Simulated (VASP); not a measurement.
# TaCl3F (C2/m) in VASP: single point with PBE

Aim: the single point of TaCl3F with PBE.

All numbers are computed with VASP 6.6.1; they aren't measurements. Logs are shortened: lines on timing, memory, paths and dates and some standing lists are left out, and cuts for length are marked.

**1. The cell of the first run**

Symmetry: C2/m, No. 12, monoclinic system. The conventional cell has a = 12.966 Å, b = 6.514 Å, c = 9.084 Å, α = 90.00°, β = 132.73°, γ = 90.00°. Ta (site symmetry 2) has 2 F at 2.13 Å and 4 Cl at 2.31 to 2.42 Å within 2.8 Å. Within 3.1 Å of Cl (site symmetry 1) lie 1 Ta at 2.31 Å and 2 F at 3.08 Å. Cl (site symmetry m) has 2 Ta at 2.42 Å and 2 F at 3.32 Å and 4 Cl at 3.40 Å within 3.5 Å. F (site symmetry m) has 2 Ta at 2.13 Å and 1 F at 2.47 Å within 2.8 Å.

**2. Single point, PBE**

Contents of INCAR:

```
  PREC = Accurate
  ENCUT = 520
  EDIFF = 1E-7
  ISMEAR = 0
  SIGMA = 0.15
  LREAL = F
  LASPH = T
  NELM = 80
  ALGO = Normal
  ISIF = 2
  LWAVE = F
  LCHARG = F
  GGA = PE
  NBANDS = 50
```

Contents of KPOINTS:

```
regular mesh
0
Gamma
  3 3 2
```

Contents of POSCAR:

```
TaCl3F
1.0
    6.4816317838     -3.2570206563     -0.1264440502
    6.4816317838      3.2570206563     -0.1264440502
   -6.0328080335      0.0000000000      6.7916184081
Ta Cl F
2 6 2
Direct
    0.7671323966      0.2328676034      0.0000000000
    0.2328676034      0.7671323966      0.0000000000
    0.4925454106     -0.0102307819      0.2585909688
   -0.0102307819      0.4925454106      0.2585909688
    0.5074545894      1.0102307819      0.7414090312
    1.0102307819      0.5074545894      0.7414090312
    0.0194255179      0.0194255179      0.8119286291
    0.9805744821      0.9805744821      0.1880713709
    0.5128883446      0.5128883446      0.8769955608
    0.4871116554      0.4871116554      0.1230044392
```

Potentials or basis: VASP PAW PBE potentials, release 64 (Ta_pv, Cl, F).

Started as:

```console
> cat potpaw_PBE.64/Ta_pv/POTCAR potpaw_PBE.64/Cl/POTCAR potpaw_PBE.64/F/POTCAR > POTCAR
> mpirun -np 1 vasp_std > vasp.out
```

OUTCAR:

```text
PREC = Accurate
   ENCUT = 520
   EDIFF = 1E-7
   ISMEAR = 0
   LREAL = F
   LASPH = T
   NELM = 80
   ISIF = 2
   GGA = PE

 ion  position               nearest neighbor table
   1  0.767  0.233  0.000-   9 2.13  10 2.13   4 2.31   5 2.31   7 2.42   8 2.42   2 3.03   2 3.48

   2  0.233  0.767  0.000-   9 2.13  10 2.13   3 2.31   6 2.31   7 2.42   8 2.42   1 3.03   1 3.48

   3  0.493  0.990  0.259-   2 2.31
   4  0.990  0.493  0.259-   1 2.31
   5  0.507  0.010  0.741-   1 2.31
   6  0.010  0.507  0.741-   2 2.31
   7  0.019  0.019  0.812-   1 2.42   2 2.42
   8  0.981  0.981  0.188-   1 2.42   2 2.42
   9  0.513  0.513  0.877-   1 2.13   2 2.13
  10  0.487  0.487  0.123-   1 2.13   2 2.13

  LATTYP: Found a base centered monoclinic cell.
 ALAT       =    12.9657300109
 B/A-ratio  =     0.5024045161
 C/A-ratio  =     0.7006237923
 COS(beta)  =    -0.6785622390

  Lattice vectors:

 A1 = (   6.4816317838,  -3.2570206563,  -0.1264440502)
 A2 = (   6.4816317838,   3.2570206563,  -0.1264440502)
 A3 = (  -6.0328080335,   0.0000000000,   6.7916184081)

Analysis of symmetry for initial positions (statically):
=====================================================================
 Subroutine PRICEL returns:
 Original cell was already a primitive cell.

 Routine SETGRP: Setting up the symmetry group for a
 base centered monoclinic supercell.

 Subroutine GETGRP returns: Found  4 space group operations
 (whereof  4 operations were pure point group operations)
 out of a pool of  4 trial point group operations.

The static configuration has the point symmetry C_2h.

Analysis of symmetry for dynamics (positions and initial velocities):
=====================================================================
 Subroutine PRICEL returns:
 Original cell was already a primitive cell.

 Routine SETGRP: Setting up the symmetry group for a
 base centered monoclinic supercell.

 Subroutine GETGRP returns: Found  4 space group operations
 (whereof  4 operations were pure point group operations)
 out of a pool of  4 trial point group operations.

The dynamic configuration has the point symmetry C_2h.

 Subroutine INISYM returns: Found  4 space group operations
 (whereof  4 operations are pure point group operations),
 and found     1 'primitive' translations

----------------------------------------------------------------------------------------

                                     Primitive cell

  volume of cell :     281.7841

  direct lattice vectors                    reciprocal lattice vectors
     6.481631784 -3.257020656 -0.126444050     0.078501377 -0.153514531  0.069730617
     6.481631784  3.257020656 -0.126444050     0.078501377  0.153514531  0.069730617
    -6.032808034  0.000000000  6.791618408     0.002923024  0.000000000  0.149836752

  length of vectors
     7.255048052  7.255048052  9.084098930     0.185988001  0.185988001  0.149865261

  position of ions in fractional coordinates (direct lattice)
     0.767132397  0.232867603  0.000000000
     0.232867603  0.767132397  0.000000000
     0.492545411  0.989769218  0.258590969
     0.989769218  0.492545411  0.258590969
     0.507454589  0.010230782  0.741409031
     0.010230782  0.507454589  0.741409031
     0.019425518  0.019425518  0.811928629
     0.980574482  0.980574482  0.188071371
     0.512888345  0.512888345  0.876995561
     0.487111655  0.487111655  0.123004439

  ion indices of the primitive-cell ions
   primitive index   ion index
                 1           1
                 2           2
                 3           3
                 4           4
                 5           5
                 6           6
                 7           7
                 8           8
                 9           9
                10          10

----------------------------------------------------------------------------------------

 KPOINTS: regular mesh

Automatic generation of k-mesh.
 Grid dimensions read from file:
 generate k-points for:    3    3    2

 Generating k-lattice:

  Cartesian coordinates                     Fractional coordinates (reciprocal lattice)
     0.026167126 -0.051171510  0.023243539     0.333333333 -0.000000000  0.000000000
     0.026167126  0.051171510  0.023243539    -0.000000000  0.333333333  0.000000000
     0.001461512  0.000000000  0.074918376     0.000000000  0.000000000  0.500000000

  Length of vectors
     0.061996000  0.061996000  0.074932630

  Shift w.r.t. Gamma in fractional coordinates (k-lattice)
     0.000000000  0.000000000  0.000000000

 Subroutine IBZKPT returns following result:
 ===========================================

 Found      8 irreducible k-points:

 Following reciprocal coordinates:
            Coordinates               Weight
  0.000000  0.000000  0.000000      1.000000
  0.333333  0.000000  0.000000      4.000000
  0.333333  0.333333  0.000000      2.000000
 -0.333333  0.333333  0.000000      2.000000
  0.000000  0.000000  0.500000      1.000000
  0.333333  0.000000  0.500000      4.000000
  0.333333  0.333333  0.500000      2.000000
 -0.333333  0.333333  0.500000      2.000000
   k-points           NKPTS =      8   k-points in BZ     NKDIM =      8   number of bands    NBANDS=     50
   number of dos      NEDOS =    301   number of ions     NIONS =     10
   total plane-waves  NPLWV = 204120
   dimension x,y,z NGX =    54 NGY =   54 NGZ =   70
   dimension x,y,z NGXF=   108 NGYF=  108 NGZF=  140
   ions per type =               2   6   2
   NGX,Y,Z   is equivalent  to a cutoff of  12.37, 12.37, 12.81 a.u.
   NGXF,Y,Z  is equivalent  to a cutoff of  24.75, 24.75, 25.62 a.u.
 SYSTEM =  unknown system
   PREC   = accura    normal or accurate (medium, high low for compatibility)
   ISTART =      0    job   : 0-new  1-cont  2-samecut
   ICHARG =      2    charge: 1-file 2-atom 10-const
   ISPIN  =      1    spin polarized calculation?
   LNONCOLLINEAR =      F non collinear calculations
   LSORBIT =      F    spin-orbit coupling
   LASPH  =      T    aspherical Exc in radial PAW
   ENCUT  =  520.0 eV  38.22 Ry    6.18 a.u.  13.49 13.49 16.89*2*pi/ulx,y,z
   NELM   =     80;   NELMIN=  2; NELMDL= -5     # of ELM steps
   EDIFF  = 0.1E-06   stopping-criterion for ELM
   LREAL  =      F    real-space projection
   EDIFFG = 0.1E-05   stopping-criterion for IOM
   NSW    =      0    number of steps for IOM
   IBRION =     -1    ionic relax: 0-MD 1-quasi-New 2-CG
   NFREE  =      0    steps in history (QN), initial steepest desc. (CG)
   ISIF   =      2    stress and relaxation
   ISYM   =      2    0-nonsym 1-usesym 2-fastsym
   POTIM  = 0.5000    time-step for ionic-motion
   TEBEG  =    0.0;   TEEND  =   0.0 temperature during run
   PSTRESS=    0.0 pullay stress
   NELECT =      78.0000    total number of electrons
   NUPDOWN=      -1.0000    fix difference up-down
   EMIN   =  10.00;   EMAX   =-10.00  energy-range for DOS
   EFERMI =   0.00;   METHOD = LEGACY
   ISMEAR =     0;   SIGMA  =   0.15  broadening in eV -4-tet -1-fermi 0-gaus
   EFERMI_NEDOS =   21; number of points for ismear=-14 and -15
   IALGO  =     38    algorithm
   IMIX   =      4    mixing-type and parameters
     AMIX     =   0.40;   BMIX     =  1.00
     AMIX_MAG =   1.60;   BMIX_MAG =  1.00
  volume/ion in A,a.u.               =      28.18       190.16
  Fermi-wavevector in a.u.,A,eV,Ry     =   1.066926  2.016197 15.487927  1.138331
  Thomas-Fermi vector in A             =   2.202526
   LORBIT       =      0    0 simple, 1 ext, 2 COOP (PROOUT), +10 PAW based schemes
   GGA     = PE    functional components
   LHFCALC =     F    Hartree Fock is set to
   AEXX    =    0.0000 exact exchange contribution
   IVDW    =     0    specifies the selected vdW correction
   LEPSILON=     F    determine dielectric tensor
   LRPA    =     F    only Hartree local field effects (RPA)
 non-spin polarized calculation
 Gauss-broadening in eV      SIGMA  =   0.15
  energy-cutoff  :      520.00
  volume of cell :      281.78
 maximum number of plane-waves:      7618
 NGX is ok and might be reduce to    54
   NGX = 27   NGY = 27   NGZ = 33

 number of electron      77.9999989 magnetization

 Free energy of the ion-electron system (eV)
  ---------------------------------------------------
  ext. energy  EPLUGINS =         0.00000000
  ---------------------------------------------------
  free energy    TOTEN  =       -55.20746436 eV

  energy without entropy =      -55.20746080  energy(sigma->0) =      -55.20746258

 E-fermi :   0.8500     XC(G=0):  -7.5255

 val. band max:        0.3887594430   @ k =   0.3333   0.3333   0.0000
 cond. band min:       1.2745518896   @ k =   0.0000   0.0000   0.0000
 fundamental gap:      0.8857924466
 Fermi energy:         0.8499607838

 k-point     1 :       0.0000    0.0000    0.0000
  band No.  band energies     occupation
      1     -35.6253      2.00000
      2     -35.5973      2.00000
      3     -35.5218      2.00000
      4     -35.3539      2.00000
      5     -35.2821      2.00000
      6     -35.1583      2.00000
[... 42 lines left out ...]
     49       5.4073      0.00000
     50       6.7734      0.00000

 k-point     2 :       0.3333    0.0000    0.0000
  band No.  band energies     occupation
      1     -35.6215      2.00000
      2     -35.6011      2.00000
      3     -35.4453      2.00000
      4     -35.3365      2.00000
      5     -35.2998      2.00000
      6     -35.2401      2.00000
[... 42 lines left out ...]
     49       5.7840      0.00000
     50       7.0154      0.00000

 k-point     3 :       0.3333    0.3333    0.0000
  band No.  band energies     occupation
      1     -35.6253      2.00000
      2     -35.5973      2.00000
      3     -35.5218      2.00000
      4     -35.3539      2.00000
      5     -35.2821      2.00000
      6     -35.1583      2.00000
[... 254 lines left out ...]
     49       5.4790      0.00000
     50       7.0773      0.00000

 k-point     8 :      -0.3333    0.3333    0.5000
  band No.  band energies     occupation
      1     -35.6215      2.00000
      2     -35.6011      2.00000
      3     -35.4453      2.00000
      4     -35.3365      2.00000
      5     -35.2998      2.00000
      6     -35.2401      2.00000
[... 42 lines left out ...]
     49       6.6262      0.00000
     50       6.7462      0.00000

------------------------ aborting loop because EDIFF is reached ----------------------------------------

  FORCE on cell =-STRESS in cart. coord.  units (eV):
  Direction    XX          YY          ZZ          XY          YZ          ZX
  --------------------------------------------------------------------------------------
  -------------------------------------------------------------------------------------
  Total        0.1115900      0.0131760      0.0229064      0.0000000      0.0000000     -0.2407419
  in kB        0.6344822      0.0749167      0.1302419      0.0000000      0.0000000     -1.3688182
  external PRESSURE =       0.2798803 kB  Pullay stress =       0.0000000 kB

 VOLUME and BASIS-vectors are now :
 -----------------------------------------------------------------------------
  energy-cutoff  :      520.00
  volume of cell :      281.78
      direct lattice vectors                 reciprocal lattice vectors
     6.481631784 -3.257020656 -0.126444050     0.078501377 -0.153514531  0.069730617
     6.481631784  3.257020656 -0.126444050     0.078501377  0.153514531  0.069730617
    -6.032808034  0.000000000  6.791618408     0.002923024  0.000000000  0.149836752

 POSITION                                       TOTAL-FORCE (eV/Angst)
 -----------------------------------------------------------------------------------
      6.48163     -1.74011     -0.12644         0.000000     -0.056513     -0.000000
      6.48163      1.74011     -0.12644        -0.000000      0.056513      0.000000
      8.04779      1.61947      1.56882        -0.012219      0.005815     -0.016571
      8.04779     -1.61947      1.56882        -0.012219     -0.005815     -0.016571
     -1.11733     -1.61947      4.96991         0.012219     -0.005815      0.016571
     -1.11733      1.61947      4.96991         0.012219      0.005815      0.016571
     -4.64639      0.00000      5.50940         0.027608     -0.000000     -0.028128
     11.57685      0.00000      1.02933        -0.027608     -0.000000      0.028128
      1.35796      0.00000      5.82652         0.005498     -0.000000     -0.006293
      5.57249      0.00000      0.71221        -0.005498     -0.000000      0.006293
 -----------------------------------------------------------------------------------
    total drift:                                0.000000     -0.000000     -0.000000

  FREE ENERGIE OF THE ION-ELECTRON SYSTEM (eV)
  ---------------------------------------------------
  free  energy   TOTEN  =       -55.2074643642 eV

  energy  without entropy=      -55.2074608028  energy(sigma->0) =      -55.20746258
```

Wall time 3.8 min (1 thread of Intel Xeon 8259CL, shared host); peak memory 0.53 GiB.

What came out:

```
Free energy            : -55.2075 eV
Pressure               : 0.0 GPa
Largest force          : 0.057 eV/Å
Band gap on the k mesh : 0.89 eV (least direct gap 0.91 eV)
```

Forces in eV/Å, atoms in the order of the input:
```
Ta   0.000 -0.057  0.000
Ta   0.000  0.057  0.000
Cl  -0.012  0.006 -0.017
Cl  -0.012 -0.006 -0.017
Cl   0.012 -0.006  0.017
Cl   0.012  0.006  0.017
Cl   0.028  0.000 -0.028
Cl  -0.028  0.000  0.028
F    0.005  0.000 -0.006
F   -0.005  0.000  0.006
```

Stress tensor (GPa, compression positive):
```
 0.06  0.00 -0.14
 0.00  0.01  0.00
-0.14  0.00  0.01
```

Caveat: the k points lie up to 0.47 Å⁻¹ apart; spin-orbit coupling is left out, which moves the levels of the heavy elements; this functional lacks dispersion, which binds layers or chains, so the pressure and a relaxed spacing across them are unreliable. A k mesh can miss the band edges.
